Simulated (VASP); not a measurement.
# Rh in VASP: single point with PBE

Aim: the single point of Rh with PBE.

Everything below comes from runs of VASP 6.6.1. Logs are shortened: lines on timing, memory, paths and dates and some standing lists are left out, and cuts for length are marked.

### Step 1. The cell of the first run

The cell holds a slab with vacuum, 4 atoms: a = 2.720 Å, b = 2.720 Å, c = 31.676 Å, α = 90.00°, β = 90.00°, γ = 120.00°.

### Step 2. Single point, PBE

File INCAR:

```
PREC = Accurate ; ENCUT = 400
EDIFF = 1E-6 ; ISMEAR = 1
SIGMA = 0.1 ; LREAL = False
LASPH = True ; NELM = 120
ALGO = Normal ; ISIF = 2
LWAVE = False ; LCHARG = False
LDIPOL = True ; IDIPOL = 3
DIPOL = 0.5 0.5 0.699 ; GGA = PE
NBANDS = 38 ; GGA_COMPAT = False
NELMDL = -8
```

File KPOINTS:

```
Automatic mesh
0
Gamma
  15 15 1
```

File POSCAR:

```
Rh
1.0
    2.7197522687      0.0000000000      0.0000000000
   -1.3598761343      2.3553745567      0.0000000000
    0.0000000000      0.0000000000     31.6758316864
Rh
4
Direct
    0.3333333333      0.6666666667      0.5940703601
    0.0000000000      1.0000000000      0.6652668211
    0.6666666667      0.3333333333      0.7340246164
    0.3333333333      0.6666666667      0.8021527884
```

Potentials or basis: VASP PAW PBE potentials, release 64 (Rh_pv).

The run is started by

```
$ cat potpaw_PBE.64/Rh_pv/POTCAR > POTCAR
$ mpirun -np 1 vasp_std > vasp.out
```

OUTCAR:

```text
PREC = Accurate
   ENCUT = 400
   EDIFF = 1E-6
   ISMEAR = 1
   LREAL = False
   LASPH = True
   NELM = 120
   ISIF = 2
   GGA = PE
   NELMDL = -8

 ion  position               nearest neighbor table
   1  0.333  0.667  0.594-   2 2.75   2 2.75   2 2.75
   2  0.000  0.000  0.665-   3 2.68   3 2.68   3 2.68   1 2.75   1 2.75   1 2.75
   3  0.667  0.333  0.734-   4 2.67   4 2.67   4 2.67   2 2.68   2 2.68   2 2.68
   4  0.333  0.667  0.802-   3 2.67   3 2.67   3 2.67

  LATTYP: Found a hexagonal cell.
 ALAT       =     2.7197522687
 C/A-ratio  =    11.6465870995

  Lattice vectors:

 A1 = (   2.7197522687,   0.0000000000,   0.0000000000)
 A2 = (  -1.3598761343,   2.3553745567,   0.0000000000)
 A3 = (   0.0000000000,   0.0000000000,  31.6758316864)

Analysis of symmetry for initial positions (statically):
=====================================================================
 Subroutine PRICEL returns:
 Original cell was already a primitive cell.

 Routine SETGRP: Setting up the symmetry group for a
 hexagonal supercell.

 Subroutine GETGRP returns: Found  6 space group operations
 (whereof  6 operations were pure point group operations)
 out of a pool of 24 trial point group operations.

The static configuration has the point symmetry C_3v.

Analysis of symmetry for dynamics (positions and initial velocities):
=====================================================================
 Subroutine PRICEL returns:
 Original cell was already a primitive cell.

 Routine SETGRP: Setting up the symmetry group for a
 hexagonal supercell.

 Subroutine GETGRP returns: Found  6 space group operations
 (whereof  6 operations were pure point group operations)
 out of a pool of 24 trial point group operations.

The dynamic configuration has the point symmetry C_3v.

 Subroutine INISYM returns: Found  6 space group operations
 (whereof  6 operations are pure point group operations),
 and found     1 'primitive' translations

----------------------------------------------------------------------------------------

                                     Primitive cell

  volume of cell :     202.9165

  direct lattice vectors                    reciprocal lattice vectors
     2.719752269  0.000000000  0.000000000     0.367680546  0.212280462  0.000000000
    -1.359876134  2.355374557  0.000000000     0.000000000  0.424560925  0.000000000
     0.000000000  0.000000000 31.675831686     0.000000000  0.000000000  0.031569810

  length of vectors
     2.719752269  2.719752269 31.675831686     0.424560925  0.424560925  0.031569810
[... 94 lines left out ...]
   TEBEG  =    0.0;   TEEND  =   0.0 temperature during run
   PSTRESS=    0.0 pullay stress
   NELECT =      60.0000    total number of electrons
   NUPDOWN=      -1.0000    fix difference up-down
   EMIN   =  10.00;   EMAX   =-10.00  energy-range for DOS
   EFERMI =   0.00;   METHOD = LEGACY
   ISMEAR =     1;   SIGMA  =   0.10  broadening in eV -4-tet -1-fermi 0-gaus
   EFERMI_NEDOS =   21; number of points for ismear=-14 and -15
   IALGO  =     38    algorithm
   IMIX   =      4    mixing-type and parameters
     AMIX     =   0.40;   BMIX     =  1.00
     AMIX_MAG =   1.60;   BMIX_MAG =  1.00
  volume/ion in A,a.u.               =      50.73       342.34
  Fermi-wavevector in a.u.,A,eV,Ry     =   1.090652  2.061033 16.184421  1.189521
  Thomas-Fermi vector in A             =   2.226881
   LORBIT       =      0    0 simple, 1 ext, 2 COOP (PROOUT), +10 PAW based schemes
   GGA     = PE    functional components
   LHFCALC =     F    Hartree Fock is set to
   AEXX    =    0.0000 exact exchange contribution
   IVDW    =     0    specifies the selected vdW correction
   LEPSILON=     F    determine dielectric tensor
   LRPA    =     F    only Hartree local field effects (RPA)
 non-spin polarized calculation
 Methfessel and Paxton  Order N= 1 SIGMA  =   0.10
  energy-cutoff  :      400.00
  volume of cell :      202.92
 maximum number of plane-waves:      3769
 NGX is ok and might be reduce to    18

 dipolmoment           0.000000      0.000000      0.000372 electrons x Angstroem

 number of electron      59.9999988 magnetization

 dipolmoment           0.000000      0.000000     -0.001534 electrons x Angstroem

 Free energy of the ion-electron system (eV)
  ---------------------------------------------------
  ext. energy  EPLUGINS =         0.00000000
  ---------------------------------------------------
  free energy    TOTEN  =       -27.36751724 eV

  energy without entropy =      -27.36997150  energy(sigma->0) =      -27.36833533

 E-fermi :  -0.5063     XC(G=0):  -4.4782

 val. band max:       -0.5085517213   @ k =   0.3333   0.0000   0.0000
 cond. band min:      -0.4802183653   @ k =   0.2000   0.2000   0.0000
 fundamental gap:      0.0283333560
 Fermi energy:        -0.5063471848

 k-point     1 :       0.0000    0.0000    0.0000
  band No.  band energies     occupation
      1     -47.5480      2.00000
      2     -47.1781      2.00000
      3     -47.0374      2.00000
      4     -47.0374      2.00000
      5     -46.9395      2.00000
      6     -46.9395      2.00000
[... 973 lines left out ...]
     37       7.6165      0.00000
     38       7.6969      0.00000

 [... further k-points ...]

------------------------ aborting loop because EDIFF is reached ----------------------------------------

 vacuum level on the upper side and lower side of the slab       (xc-potential included)        -0.031         0.012

  FORCE on cell =-STRESS in cart. coord.  units (eV):
  Direction    XX          YY          ZZ          XY          YZ          ZX
  --------------------------------------------------------------------------------------
  -------------------------------------------------------------------------------------
  Total       -3.7031957     -3.7031957     -1.8482450     -0.0000000      0.0000000      0.0000000
  in kB      -29.2394963    -29.2394963    -14.5932747     -0.0000000      0.0000000      0.0000000
  external PRESSURE =     -24.3574224 kB  Pullay stress =       0.0000000 kB

 VOLUME and BASIS-vectors are now :
 -----------------------------------------------------------------------------
  energy-cutoff  :      400.00
  volume of cell :      202.92
      direct lattice vectors                 reciprocal lattice vectors
     2.719752269  0.000000000  0.000000000     0.367680546  0.212280462  0.000000000
    -1.359876134  2.355374557  0.000000000     0.000000000  0.424560925  0.000000000
     0.000000000  0.000000000 31.675831686     0.000000000  0.000000000  0.031569810

 POSITION                                       TOTAL-FORCE (eV/Angst)
 -----------------------------------------------------------------------------------
     -0.00000      1.57025     18.81767        -0.000000      0.000000      0.543657
      0.00000      0.00000     21.07288        -0.000000      0.000000     -0.360757
      1.35988      0.78512     23.25084         0.000000      0.000000     -0.309594
     -0.00000      1.57025     25.40886         0.000000      0.000000      0.126694
 -----------------------------------------------------------------------------------
    total drift:                                0.000000      0.000000      0.000106

  FREE ENERGIE OF THE ION-ELECTRON SYSTEM (eV)
  ---------------------------------------------------
  free  energy   TOTEN  =       -27.3675172435 eV

  energy  without entropy=      -27.3699714992  energy(sigma->0) =      -27.36833533

 vacuum level on the upper side and lower side of the slab         4.592         4.636
```

OSZICAR:

```text
N       E                     dE             d eps       ncg     rms          rms(c)
DAV:   1     0.461683610574E+03    0.46168E+03   -0.34654E+04  2732   0.119E+03
DAV:   2    -0.171086706936E+02   -0.47879E+03   -0.46579E+03  2316   0.377E+02
DAV:   3    -0.290204592766E+02   -0.11912E+02   -0.11314E+02  2282   0.632E+01
[... 26 lines left out ...]
DAV:  30    -0.273675073809E+02   -0.66850E-05   -0.15380E-06  1364   0.467E-03    0.266E-03
DAV:  31    -0.273675120272E+02   -0.46464E-05   -0.25829E-07  1370   0.210E-03    0.109E-03
DAV:  32    -0.273675150459E+02   -0.30186E-05   -0.92605E-08  1374   0.155E-03    0.355E-04
DAV:  33    -0.273675166607E+02   -0.16148E-05   -0.50360E-08  1344   0.886E-04    0.359E-04
DAV:  34    -0.273675172435E+02   -0.58275E-06   -0.16652E-08  1344   0.567E-04
   1 F= -.27367517E+02 E0= -.27368335E+02  d E =0.245426E-02
```

Wall time 5.3 min (1 thread of Intel Xeon 8481C, shared host); peak memory 0.3 GiB.

Results:

```
Free energy            : -27.3675 eV
Largest force          : 0.544 eV/Å
Band gap on the k mesh : zero (bands 30 and 31 overlap by 1.48 eV)
```

Forces on the atoms (eV/Å):
```
Rh   0.000  0.000  0.544
Rh   0.000  0.000 -0.361
Rh   0.000  0.000 -0.310
Rh   0.000  0.000  0.127
```

The gap in the log of VASP goes by the Fermi energy; the results here count the filled bands.